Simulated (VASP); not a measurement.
# MgO (I4/mmm) in VASP: single point with r2SCAN

Aim: the single point of MgO with r2SCAN.

Everything below comes from runs of VASP 6.6.1. Logs are shortened: lines on timing, memory, paths and dates and some standing lists are left out, and cuts for length are marked.

## (1) The cell of the first run

Symmetry: I4/mmm, No. 139, tetragonal system. The conventional cell has a = 2.973 Å, b = 2.973 Å, c = 4.047 Å, α = 90.00°, β = 90.00°, γ = 90.00°. Mg (site symmetry 4/mmm) has 6 O at 2.02 to 2.10 Å within 2.7 Å. O (site symmetry 4/mmm) has 6 Mg at 2.02 to 2.10 Å within 2.7 Å.

## (2) Single point, r2SCAN (strain -0.0375 x Voigt [0, 1, 0, 0, 0, 0])

POSCAR reads:

```
MgO
1.0
    0.0000000000      2.0232796095      2.1021086852
    2.1021086852      0.0000000000      2.1021086852
    2.1021086852      2.0232796095      0.0000000000
Mg O
1 1
Direct
    0.0000000000      0.0000000000      0.0000000000
    0.5000000000      0.5000000000      0.5000000000
```

INCAR.step1 reads:

```
SYSTEM = MgO
PREC = Accurate
ENCUT = 920
ISMEAR = 0
SIGMA = 0.05
LREAL = .FALSE.
LASPH = .TRUE.
NELM = 120
NBANDS = 15
GGA = PE
ALGO = Normal
EDIFF = 1E-5
LWAVE = .TRUE.
LCHARG = .FALSE.
GGA_COMPAT = .FALSE.
```

INCAR.step2 reads:

```
SYSTEM = MgO
PREC = Accurate
ENCUT = 920
EDIFF = 1E-6
ISMEAR = 0
SIGMA = 0.05
LREAL = .FALSE.
LASPH = .TRUE.
NELM = 120
ALGO = Normal
ISIF = 2
LWAVE = .FALSE.
LCHARG = .TRUE.
METAGGA = R2SCAN
LMIXTAU = .TRUE.
LELF = .TRUE.
LVHAR = .TRUE.
NBANDS = 15
ISTART = 1
GGA_COMPAT = .FALSE.
```

KPOINTS reads:

```
regular mesh
0
G
  10 10 10
  0 0 0
```

Potentials or basis: VASP PAW PBE potentials, release 64 (Mg_sv, O).

On the command line:

```sh
$ cat potpaw_PBE.64/Mg_sv/POTCAR potpaw_PBE.64/O/POTCAR > POTCAR
$ cp INCAR.step1 INCAR
$ mpirun -np 1 vasp_std > vasp.out
$ cp INCAR.step2 INCAR
$ mpirun -np 1 vasp_std > vasp.out
```

OUTCAR:

```text
SYSTEM = MgO
   PREC = Accurate
   ENCUT = 920
   EDIFF = 1E-6
   ISMEAR = 0
   LREAL = .FALSE.
   LASPH = .TRUE.
   NELM = 120
   ISIF = 2
   METAGGA = R2SCAN
   ISTART = 1

 ion  position               nearest neighbor table
   1  0.000  0.000  0.000-   2 2.02   2 2.02   2 2.10   2 2.10   2 2.10   2 2.10
   2  0.500  0.500  0.500-   1 2.02   1 2.02   1 2.10   1 2.10   1 2.10   1 2.10

  LATTYP: Found a body centered tetragonal cell.
 ALAT       =     2.9728306122
 C/A-ratio  =     1.3611805538

  Lattice vectors:

 A1 = (   0.0000000000,  -2.0232796095,   2.1021086852)
 A2 = (   0.0000000000,  -2.0232796095,  -2.1021086852)
 A3 = (   2.1021086852,   2.0232796095,   0.0000000000)

Analysis of symmetry for initial positions (statically):
=====================================================================
 Subroutine PRICEL returns:
 Original cell was already a primitive cell.

 Routine SETGRP: Setting up the symmetry group for a
 body centered tetragonal supercell.

 Subroutine GETGRP returns: Found 16 space group operations
 (whereof 16 operations were pure point group operations)
 out of a pool of 16 trial point group operations.

The static configuration has the point symmetry D_4h.

Analysis of symmetry for dynamics (positions and initial velocities):
=====================================================================
 Subroutine PRICEL returns:
 Original cell was already a primitive cell.

 Routine SETGRP: Setting up the symmetry group for a
 body centered tetragonal supercell.

 Subroutine GETGRP returns: Found 16 space group operations
 (whereof 16 operations were pure point group operations)
 out of a pool of 16 trial point group operations.

The dynamic configuration has the point symmetry D_4h.

 Subroutine INISYM returns: Found 16 space group operations
 (whereof 16 operations are pure point group operations),
 and found     1 'primitive' translations

----------------------------------------------------------------------------------------

                                     Primitive cell

  volume of cell :      17.8812

  direct lattice vectors                    reciprocal lattice vectors
     0.000000000  2.023279609  2.102108685    -0.237856398  0.247123530  0.237856398
     2.102108685  0.000000000  2.102108685     0.237856398 -0.247123530  0.237856398
     2.102108685  2.023279609  0.000000000     0.237856398  0.247123530 -0.237856398

  length of vectors
     2.917622543  2.972830612  2.917622543     0.417398337  0.417398337  0.417398337

  position of ions in fractional coordinates (direct lattice)
     0.000000000  0.000000000  0.000000000
     0.500000000  0.500000000  0.500000000

  ion indices of the primitive-cell ions
   primitive index   ion index
                 1           1
                 2           2

----------------------------------------------------------------------------------------

 KPOINTS: regular mesh

Automatic generation of k-mesh.
 Grid dimensions read from file:
 generate k-points for:   10   10   10

 Generating k-lattice:

  Cartesian coordinates                     Fractional coordinates (reciprocal lattice)
    -0.023785640  0.024712353  0.023785640     0.100000000  0.000000000 -0.000000000
     0.023785640 -0.024712353  0.023785640     0.000000000  0.100000000  0.000000000
     0.023785640  0.024712353 -0.023785640    -0.000000000  0.000000000  0.100000000

  Length of vectors
     0.041739834  0.041739834  0.041739834

  Shift w.r.t. Gamma in fractional coordinates (k-lattice)
     0.000000000  0.000000000  0.000000000

 Subroutine IBZKPT returns following result:
 ===========================================

 Found    102 irreducible k-points:

 Following reciprocal coordinates:
            Coordinates               Weight
  0.000000  0.000000  0.000000      1.000000
  0.100000  0.000000 -0.000000      8.000000
  0.200000  0.000000 -0.000000      8.000000
  0.300000  0.000000 -0.000000      8.000000
  0.400000  0.000000 -0.000000      8.000000
  0.500000  0.000000  0.000000      4.000000
[... 16 lines left out ...]
  0.300000  0.300000  0.000000      4.000000
  0.400000  0.300000 -0.000000     16.000000
 [... further k-points ...]
   k-points           NKPTS =    102   k-points in BZ     NKDIM =    102   number of bands    NBANDS=     15
   number of dos      NEDOS =    301   number of ions     NIONS =      2
   total plane-waves  NPLWV =  27000
   dimension x,y,z NGX =    30 NGY =   30 NGZ =   30
   dimension x,y,z NGXF=    60 NGYF=   60 NGZF=   60
   ions per type =               1   1
   NGX,Y,Z   is equivalent  to a cutoff of  17.09, 16.78, 17.09 a.u.
   NGXF,Y,Z  is equivalent  to a cutoff of  34.19, 33.55, 34.19 a.u.
 SYSTEM =  MgO
   PREC   = accura    normal or accurate (medium, high low for compatibility)
   ISTART =      1    job   : 0-new  1-cont  2-samecut
   ICHARG =      0    charge: 1-file 2-atom 10-const
   ISPIN  =      1    spin polarized calculation?
   LNONCOLLINEAR =      F non collinear calculations
   LSORBIT =      F    spin-orbit coupling
   LASPH  =      T    aspherical Exc in radial PAW
   ENCUT  =  920.0 eV  67.62 Ry    8.22 a.u.   7.22  7.35  7.22*2*pi/ulx,y,z
   NELM   =    120;   NELMIN=  2; NELMDL=  0     # of ELM steps
   EDIFF  = 0.1E-05   stopping-criterion for ELM
   LREAL  =      F    real-space projection
   EDIFFG = 0.1E-04   stopping-criterion for IOM
   NSW    =      0    number of steps for IOM
   IBRION =     -1    ionic relax: 0-MD 1-quasi-New 2-CG
   NFREE  =      0    steps in history (QN), initial steepest desc. (CG)
   ISIF   =      2    stress and relaxation
   ISYM   =      2    0-nonsym 1-usesym 2-fastsym
   POTIM  = 0.5000    time-step for ionic-motion
   TEBEG  =    0.0;   TEEND  =   0.0 temperature during run
   PSTRESS=    0.0 pullay stress
   NELECT =      16.0000    total number of electrons
   NUPDOWN=      -1.0000    fix difference up-down
   EMIN   =  10.00;   EMAX   =-10.00  energy-range for DOS
   EFERMI =   0.00;   METHOD = LEGACY
   ISMEAR =     0;   SIGMA  =   0.05  broadening in eV -4-tet -1-fermi 0-gaus
   EFERMI_NEDOS =   21; number of points for ismear=-14 and -15
   IALGO  =     38    algorithm
   IMIX   =      4    mixing-type and parameters
     AMIX     =   0.40;   BMIX     =  1.00
     AMIX_MAG =   1.60;   BMIX_MAG =  1.00
  volume/ion in A,a.u.               =       8.94        60.33
  Fermi-wavevector in a.u.,A,eV,Ry     =   1.577549  2.981135 33.860269  2.488660
  Thomas-Fermi vector in A             =   2.678214
   LORBIT       =      0    0 simple, 1 ext, 2 COOP (PROOUT), +10 PAW based schemes
   METAGGA = R2SCAN    functional components
   LHFCALC =     F    Hartree Fock is set to
   AEXX    =    0.0000 exact exchange contribution
   IVDW    =     0    specifies the selected vdW correction
   LEPSILON=     F    determine dielectric tensor
   LRPA    =     F    only Hartree local field effects (RPA)
 non-spin polarized calculation
 Gauss-broadening in eV      SIGMA  =   0.05
  energy-cutoff  :      920.00
  volume of cell :       17.88
 maximum number of plane-waves:      1154
 NGX is ok and might be reduce to    30

 number of electron      16.0000004 magnetization

 Free energy of the ion-electron system (eV)
  ---------------------------------------------------
  ext. energy  EPLUGINS =         0.00000000
  ---------------------------------------------------
  free energy    TOTEN  =       -16.12073629 eV

  energy without entropy =      -16.12073629  energy(sigma->0) =      -16.12073629

 E-fermi :   3.2226     XC(G=0): -12.2838

 val. band max:        2.8437982275   @ k =   0.0000   0.0000   0.0000
 cond. band min:       8.9028659338   @ k =   0.0000   0.0000   0.0000
 fundamental gap:      6.0590677063
 Fermi energy:         3.2225632707

 k-point     1 :       0.0000    0.0000    0.0000
  band No.  band energies     occupation
      1     -71.9839      2.00000
      2     -37.0745      2.00000
      3     -37.0745      2.00000
      4     -37.0510      2.00000
      5     -15.5996      2.00000
      6       2.7608      2.00000
      7       2.8438      2.00000
      8       2.8438      2.00000
      9       8.9029      0.00000
     10      19.8187      0.00000
     11      19.8187      0.00000
     12      20.2365      0.00000
     13      24.1968      0.00000
     14      25.3917      0.00000
     15      26.7572      0.00000

 k-point     2 :       0.1000    0.0000   -0.0000
  band No.  band energies     occupation
      1     -71.9830      2.00000
      2     -37.0816      2.00000
      3     -37.0757      2.00000
      4     -37.0544      2.00000
      5     -15.4838      2.00000
      6       2.1755      2.00000
      7       2.7242      2.00000
      8       2.7607      2.00000
      9       9.5140      0.00000
     10      18.6882      0.00000
     11      20.0788      0.00000
     12      20.3760      0.00000
     13      24.8319      0.00000
     14      25.9114      0.00000
     15      26.0991      0.00000

 k-point     3 :       0.2000    0.0000   -0.0000
  band No.  band energies     occupation
      1     -71.9804      2.00000
      2     -37.1045      2.00000
      3     -37.0788      2.00000
      4     -37.0591      2.00000
      5     -15.1663      2.00000
      6       0.8214      2.00000
      7       2.5504      2.00000
      8       2.5507      2.00000
      9      10.7203      0.00000
     10      17.1899      0.00000
     11      20.5827      0.00000
     12      21.0166      0.00000
     13      24.3270      0.00000
     14      25.1880      0.00000
     15      27.4324      0.00000
[... 343 lines left out ...]
 k-point    23 :       0.3000    0.3000    0.0000
  band No.  band energies     occupation
      1     -71.9755      2.00000
      2     -37.1317      2.00000
      3     -37.0921      2.00000
      4     -37.0740      2.00000
      5     -14.5766      2.00000
      6      -0.4438      2.00000
      7       1.7682      2.00000
      8       1.9600      2.00000
      9      13.1856      0.00000
     10      14.4244      0.00000
     11      18.8145      0.00000
     12      22.5533      0.00000
     13      22.9523      0.00000
     14      29.0731      0.00000
     15      32.6050      0.00000

 k-point    24 :       0.4000    0.3000   -0.0000
  band No.  band energies     occupation
      1     -71.9735      2.00000
      2     -37.1431      2.00000
      3     -37.0971      2.00000
      4     -37.0795      2.00000
      5     -14.3210      2.00000
      6      -0.9046      2.00000
      7       1.4429      2.00000
      8       1.7452      2.00000
      9      13.8568      0.00000
     10      14.3123      0.00000
     11      17.9806      0.00000
     12      22.9280      0.00000
     13      23.4985      0.00000
     14      29.8391      0.00000
     15      32.1396      0.00000

 [... further k-points ...]

------------------------ aborting loop because EDIFF is reached ----------------------------------------

  FORCE on cell =-STRESS in cart. coord.  units (eV):
  Direction    XX          YY          ZZ          XY          YZ          ZX
  --------------------------------------------------------------------------------------
  -------------------------------------------------------------------------------------
  Total        0.4677631      1.7233585      0.4677631      0.0000000      0.0000000      0.0000000
  in kB       41.9121832    154.4151766     41.9121832      0.0000000      0.0000000      0.0000000
  external PRESSURE =      79.4131810 kB  Pullay stress =       0.0000000 kB

 VOLUME and BASIS-vectors are now :
 -----------------------------------------------------------------------------
  energy-cutoff  :      920.00
  volume of cell :       17.88
      direct lattice vectors                 reciprocal lattice vectors
     0.000000000  2.023279609  2.102108685    -0.237856398  0.247123530  0.237856398
     2.102108685  0.000000000  2.102108685     0.237856398 -0.247123530  0.237856398
     2.102108685  2.023279609  0.000000000     0.237856398  0.247123530 -0.237856398

 POSITION                                       TOTAL-FORCE (eV/Angst)
 -----------------------------------------------------------------------------------
      0.00000      0.00000      0.00000         0.000000      0.000000     -0.000000
      2.10211      2.02328      2.10211        -0.000000     -0.000000      0.000000
 -----------------------------------------------------------------------------------
    total drift:                                0.000000      0.000000      0.000000

  FREE ENERGIE OF THE ION-ELECTRON SYSTEM (eV)
  ---------------------------------------------------
  free  energy   TOTEN  =       -16.1207362880 eV

  energy  without entropy=      -16.1207362880  energy(sigma->0) =      -16.12073629
```

Wall time 2.7 min (1 thread of Intel Xeon Platinum 8488C (Sapphire Rapids), shared host); peak memory 0.2 GiB.

Results:

```yaml
Free_energy: -16.1207 eV
Pressure: 7.9 GPa
Band_gap_on_the_k_mesh: 6.06 eV
```

Levels at points of the mesh, in eV from the valence-band top:
```tsv
k point	band 4	band 5	band 6	band 7	band 8	band 9	band 10	band 11	band 12	band 13
(0.00, 0.00, 0.00)	-39.89	-18.44	-0.08	0.00	0.00	6.06	16.97	16.97	17.39	21.35
(0.50, 0.00, 0.00)	-39.91	-17.05	-4.82	-0.80	-0.71	9.09	14.33	17.51	18.46	23.16
(0.50, 0.50, 0.00)	-39.93	-16.87	-4.33	-1.51	-1.28	10.23	11.66	14.61	20.90	21.70
(0.50, 0.00, 0.50)	-39.96	-16.77	-4.17	-1.57	-1.57	9.80	11.60	15.13	20.85	20.85
```

Caveat: the cell differs from its parent crystal (strain -0.0375 x Voigt [0, 1, 0, 0, 0, 0]); the stress differs along the axes, from 4 to 15 GPa; the PAW data sets were made with another functional, which shifts forces and pressure a little.
